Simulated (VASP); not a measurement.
# Si in VASP: single point with PBE

Aim: the single point of Si with PBE.

Everything below comes from runs of VASP 6.6.1. Logs are shortened: lines on timing, memory, paths and dates and some standing lists are left out, and cuts for length are marked.

## 1. The cell of the first run

The typed cell holds 4 atoms: a = 3.913 Å, b = 3.913 Å, c = 4.782 Å, α = 94.55°, β = 94.55°, γ = 105.17°.

The cell was generated, and may not be a known phase.

## 2. Single point, PBE

INCAR

```
PREC = Accurate ; ENCUT = 500
EDIFF = 1E-6 ; ISMEAR = 0
SIGMA = 0.1 ; LREAL = F
LASPH = T ; NELM = 120
ALGO = Normal ; ISIF = 2
LWAVE = F ; LCHARG = F
GGA = PE ; NBANDS = 16
GGA_COMPAT = F
```

KPOINTS

```
Automatic mesh
0
Gamma
  6 6 4
```

POSCAR

```
Si
1.0
    2.3437963910     -3.1081664462      0.3989545484
    2.3437963910      3.1081664462      0.3989545484
   -1.4108211270      0.0000000000      4.5689319529
Si
4
Direct
    0.7810415553      0.7189706250      0.7499741299
    0.3998757379      0.1001319681      0.7500315892
    0.8998680319      0.6001242621      0.2499684108
    0.2810293750      0.2189584447      0.2500258701
```

Potentials or basis: VASP PAW PBE potentials, release 64 (Si).

Command:

```console
cat potpaw_PBE.64/Si/POTCAR > POTCAR
mpirun -np 1 vasp_std > vasp.out
```

OUTCAR:

```text
PREC = Accurate
   ENCUT = 500
   EDIFF = 1E-6
   ISMEAR = 0
   LREAL = F
   LASPH = T
   NELM = 120
   ISIF = 2
   GGA = PE

 ion  position               nearest neighbor table
   1  0.781  0.719  0.750-   2 2.37   2 2.49   2 2.49   3 2.50   3 2.50   4 3.14   4 3.14
   2  0.400  0.100  0.750-   1 2.37   1 2.49   1 2.49   4 2.50   4 2.50   3 3.14   3 3.14
   3  0.900  0.600  0.250-   4 2.37   4 2.49   4 2.49   1 2.50   1 2.50   2 3.14   2 3.14
   4  0.281  0.219  0.250-   3 2.37   3 2.49   3 2.49   2 2.50   2 2.50   1 3.14   1 3.14

  LATTYP: Found a base centered monoclinic cell.
 ALAT       =     4.7550168261
 B/A-ratio  =     1.3073209033
 C/A-ratio  =     1.0056313869
 COS(beta)  =    -0.1305227503

  Lattice vectors:

 A1 = (   2.3437963910,  -3.1081664462,   0.3989545484)
 A2 = (   2.3437963910,   3.1081664462,   0.3989545484)
 A3 = (  -1.4108211270,   0.0000000000,   4.5689319529)

Analysis of symmetry for initial positions (statically):
=====================================================================
 Subroutine PRICEL returns:
 Original cell was already a primitive cell.

 Routine SETGRP: Setting up the symmetry group for a
 base centered monoclinic supercell.

 Subroutine GETGRP returns: Found  2 space group operations
 (whereof  2 operations were pure point group operations)
 out of a pool of  4 trial point group operations.

The static configuration has the point symmetry C_2 .

Analysis of symmetry for dynamics (positions and initial velocities):
=====================================================================
 Subroutine PRICEL returns:
 Original cell was already a primitive cell.

 Routine SETGRP: Setting up the symmetry group for a
 base centered monoclinic supercell.

 Subroutine GETGRP returns: Found  2 space group operations
 (whereof  2 operations were pure point group operations)
 out of a pool of  4 trial point group operations.

The dynamic configuration has the point symmetry C_2 .

 Subroutine INISYM returns: Found  2 space group operations
 (whereof  2 operations are pure point group operations),
 and found     1 'primitive' translations

----------------------------------------------------------------------------------------

                                     Primitive cell

  volume of cell :      70.0674

  direct lattice vectors                    reciprocal lattice vectors
     2.343796391 -3.108166446  0.398954548     0.202676310 -0.160866546  0.062583559
     2.343796391  3.108166446  0.398954548     0.202676310  0.160866546  0.062583559
    -1.410821127  0.000000000  4.568931953    -0.035394984  0.000000000  0.207940065

  length of vectors
     3.913214141  3.913214141  4.781794166     0.266218771  0.266218771  0.210930974

  position of ions in fractional coordinates (direct lattice)
     0.781041555  0.718970625  0.749974130
     0.399875738  0.100131968  0.750031589
     0.899868032  0.600124262  0.249968411
     0.281029375  0.218958445  0.250025870

  ion indices of the primitive-cell ions
   primitive index   ion index
                 1           1
                 2           2
                 3           3
                 4           4

----------------------------------------------------------------------------------------

 KPOINTS: Automatic mesh

Automatic generation of k-mesh.
 Grid dimensions read from file:
 generate k-points for:    6    6    4

 Generating k-lattice:

  Cartesian coordinates                     Fractional coordinates (reciprocal lattice)
     0.033779385 -0.026811091  0.010430593     0.166666667 -0.000000000  0.000000000
     0.033779385  0.026811091  0.010430593    -0.000000000  0.166666667  0.000000000
    -0.008848746  0.000000000  0.051985016     0.000000000  0.000000000  0.250000000

  Length of vectors
     0.044369795  0.044369795  0.052732743

  Shift w.r.t. Gamma in fractional coordinates (k-lattice)
     0.000000000  0.000000000  0.000000000

 Subroutine IBZKPT returns following result:
 ===========================================

 Found     47 irreducible k-points:

 Following reciprocal coordinates:
            Coordinates               Weight
  0.000000  0.000000  0.000000      1.000000
  0.166667 -0.000000  0.000000      4.000000
  0.333333  0.000000  0.000000      4.000000
  0.500000 -0.000000 -0.000000      2.000000
  0.166667  0.166667  0.000000      2.000000
  0.333333  0.166667  0.000000      4.000000
[... 16 lines left out ...]
 -0.333333  0.166667  0.250000      4.000000
 -0.166667  0.166667  0.250000      4.000000
 [... further k-points ...]
   k-points           NKPTS =     47   k-points in BZ     NKDIM =     47   number of bands    NBANDS=     16
   number of dos      NEDOS =    301   number of ions     NIONS =      4
   total plane-waves  NPLWV =  32400
   dimension x,y,z NGX =    30 NGY =   30 NGZ =   36
   dimension x,y,z NGXF=    60 NGYF=   60 NGZF=   72
   ions per type =               4
   NGX,Y,Z   is equivalent  to a cutoff of  12.74, 12.74, 12.52 a.u.
   NGXF,Y,Z  is equivalent  to a cutoff of  25.49, 25.49, 25.03 a.u.
 SYSTEM =  unknown system
   PREC   = accura    normal or accurate (medium, high low for compatibility)
   ISTART =      0    job   : 0-new  1-cont  2-samecut
   ICHARG =      2    charge: 1-file 2-atom 10-const
   ISPIN  =      1    spin polarized calculation?
   LNONCOLLINEAR =      F non collinear calculations
   LSORBIT =      F    spin-orbit coupling
   LASPH  =      T    aspherical Exc in radial PAW
   ENCUT  =  500.0 eV  36.75 Ry    6.06 a.u.   7.13  7.13  8.72*2*pi/ulx,y,z
   NELM   =    120;   NELMIN=  2; NELMDL= -5     # of ELM steps
   EDIFF  = 0.1E-05   stopping-criterion for ELM
   LREAL  =      F    real-space projection
[... 7 lines left out ...]
   TEBEG  =    0.0;   TEEND  =   0.0 temperature during run
   PSTRESS=    0.0 pullay stress
   NELECT =      16.0000    total number of electrons
   NUPDOWN=      -1.0000    fix difference up-down
   EMIN   =  10.00;   EMAX   =-10.00  energy-range for DOS
   EFERMI =   0.00;   METHOD = LEGACY
   ISMEAR =     0;   SIGMA  =   0.10  broadening in eV -4-tet -1-fermi 0-gaus
   EFERMI_NEDOS =   21; number of points for ismear=-14 and -15
   IALGO  =     38    algorithm
   IMIX   =      4    mixing-type and parameters
     AMIX     =   0.40;   BMIX     =  1.00
     AMIX_MAG =   1.60;   BMIX_MAG =  1.00
  volume/ion in A,a.u.               =      17.52       118.21
  Fermi-wavevector in a.u.,A,eV,Ry     =   1.000636  1.890928 13.623141  1.001273
  Thomas-Fermi vector in A             =   2.133006
   LORBIT       =      0    0 simple, 1 ext, 2 COOP (PROOUT), +10 PAW based schemes
   GGA     = PE    functional components
   LHFCALC =     F    Hartree Fock is set to
   AEXX    =    0.0000 exact exchange contribution
   IVDW    =     0    specifies the selected vdW correction
   LEPSILON=     F    determine dielectric tensor
   LRPA    =     F    only Hartree local field effects (RPA)
 non-spin polarized calculation
 Gauss-broadening in eV      SIGMA  =   0.10
  energy-cutoff  :      500.00
  volume of cell :       70.07
 maximum number of plane-waves:      1804
 NGX is ok and might be reduce to    30

 number of electron      16.0000001 magnetization

 Free energy of the ion-electron system (eV)
  ---------------------------------------------------
  ext. energy  EPLUGINS =         0.00000000
  ---------------------------------------------------
  free energy    TOTEN  =       -20.59492543 eV

  energy without entropy =      -20.59163729  energy(sigma->0) =      -20.59328136

 E-fermi :   7.4048     XC(G=0): -10.1770

 val. band max:        7.4006516675   @ k =   0.3333   0.0000   0.5000
 cond. band min:       7.4891453038   @ k =  -0.1667   0.5000   0.2500
 fundamental gap:      0.0884936363
 Fermi energy:         7.4048316339

 k-point     1 :       0.0000    0.0000    0.0000
  band No.  band energies     occupation
      1      -5.4492      2.00000
      2      -0.1131      2.00000
      3       1.5040      2.00000
      4       3.0527      2.00000
      5       3.3299      2.00000
      6       5.6869      2.00000
[... 8 lines left out ...]
     15      13.3535      0.00000
     16      14.5888      0.00000

 k-point     2 :       0.1667   -0.0000    0.0000
  band No.  band energies     occupation
      1      -5.1804      2.00000
      2      -0.0803      2.00000
      3       1.1944      2.00000
      4       1.8001      2.00000
      5       4.9734      2.00000
      6       5.2796      2.00000
[... 8 lines left out ...]
     15      13.6580      0.00000
     16      14.0370      0.00000

 k-point     3 :       0.3333    0.0000    0.0000
  band No.  band energies     occupation
      1      -4.3815      2.00000
      2      -1.3686      2.00000
      3       1.0080      2.00000
      4       2.6549      2.00000
      5       3.5021      2.00000
      6       4.8922      2.00000
[... 8 lines left out ...]
     15      13.1601      0.00000
     16      14.0153      0.00000

 k-point     4 :       0.5000   -0.0000   -0.0000
  band No.  band energies     occupation
      1      -3.0808      2.00000
      2      -3.0807      2.00000
      3       2.0220      2.00000
      4       2.0221      2.00000
      5       3.9510      2.00000
      6       3.9511      2.00000
[... 8 lines left out ...]
     15      13.5655      0.00000
     16      13.5665      0.00000
[... 324 lines left out ...]
 k-point    22 :       0.5000    0.1667    0.2500
  band No.  band energies     occupation
      1      -3.1326      2.00000
      2      -1.7163      2.00000
      3       0.2165      2.00000
      4       0.6631      2.00000
      5       3.0621      2.00000
      6       4.6517      2.00000
[... 8 lines left out ...]
     15      13.8101      0.00000
     16      14.7135      0.00000

 k-point    23 :      -0.3333    0.1667    0.2500
  band No.  band energies     occupation
      1      -4.1477      2.00000
      2      -0.9882      2.00000
      3       0.6318      2.00000
      4       1.8885      2.00000
      5       3.6876      2.00000
      6       4.0501      2.00000
[... 8 lines left out ...]
     15      13.7159      0.00000
     16      13.8829      0.00000

 k-point    24 :      -0.1667    0.1667    0.2500
  band No.  band energies     occupation
      1      -4.6913      2.00000
      2      -1.6863      2.00000
      3       2.0902      2.00000
      4       3.1622      2.00000
      5       3.9211      2.00000
      6       4.6482      2.00000
[... 8 lines left out ...]
     15      13.3072      0.00000
     16      14.6621      0.00000

 [... further k-points ...]

------------------------ aborting loop because EDIFF is reached ----------------------------------------

  FORCE on cell =-STRESS in cart. coord.  units (eV):
  Direction    XX          YY          ZZ          XY          YZ          ZX
  --------------------------------------------------------------------------------------
  -------------------------------------------------------------------------------------
  Total       -0.0939365     -0.0688385     -0.0038173      0.0000000      0.0000000      0.1125525
  in kB       -2.1479729     -1.5740762     -0.0872862      0.0000000      0.0000000      2.5736524
  external PRESSURE =      -1.2697784 kB  Pullay stress =       0.0000000 kB

 VOLUME and BASIS-vectors are now :
 -----------------------------------------------------------------------------
  energy-cutoff  :      500.00
  volume of cell :       70.07
      direct lattice vectors                 reciprocal lattice vectors
     2.343796391 -3.108166446  0.398954548     0.202676310 -0.160866546  0.062583559
     2.343796391  3.108166446  0.398954548     0.202676310  0.160866546  0.062583559
    -1.410821127  0.000000000  4.568931953    -0.035394984  0.000000000  0.207940065

 POSITION                                       TOTAL-FORCE (eV/Angst)
 -----------------------------------------------------------------------------------
      2.45764     -0.19293      4.02502        -0.000317     -0.011721      0.000021
      0.11376     -0.93165      3.62632         0.000332      0.011721     -0.000303
      3.16302     -0.93165      1.74052        -0.000332      0.011721      0.000303
      0.81913     -0.19293      1.34182         0.000317     -0.011721     -0.000021
 -----------------------------------------------------------------------------------
    total drift:                                0.000000     -0.000017     -0.000000

  FREE ENERGIE OF THE ION-ELECTRON SYSTEM (eV)
  ---------------------------------------------------
  free  energy   TOTEN  =       -20.5949254317 eV

  energy  without entropy=      -20.5916372890  energy(sigma->0) =      -20.59328136
```

Run time: 29 s. Hardware: 1 thread of Intel Xeon 8481C, shared host; peak memory 0.18 GiB.

What came out:

```
Free energy            : -20.5949 eV
Pressure               : -0.1 GPa
Largest force          : 0.012 eV/Å
Band gap on the k mesh : zero (bands 8 and 9 overlap by 3.49 eV)
```

Forces on the atoms (eV/Å):
```
Si   0.000 -0.012  0.000
Si   0.000  0.012  0.000
Si   0.000  0.012  0.000
Si   0.000 -0.012  0.000
```

Levels at points of the mesh, in eV from the Fermi level:
```tsv
k point	band 6	band 7	band 8	band 9	band 10	band 11
(0.00, 0.00, 0.00)	-1.72	-1.05	-0.52	0.68	1.79	1.84
(0.50, 0.00, 0.00)	-3.45	-2.17	-2.17	1.80	1.80	3.41
(0.50, 0.50, 0.00)	-4.09	-2.71	-1.76	-0.23	0.17	0.64
(0.00, 0.00, 0.50)	-1.93	-1.87	-1.87	1.45	1.45	2.37
(0.50, 0.00, 0.50)	-2.17	0.44	0.86	0.96	1.67	2.80
(0.50, 0.50, 0.50)	-4.60	-3.62	-3.62	3.06	3.06	5.15
```

The gap in the log of VASP goes by the Fermi energy; the results here count the filled bands.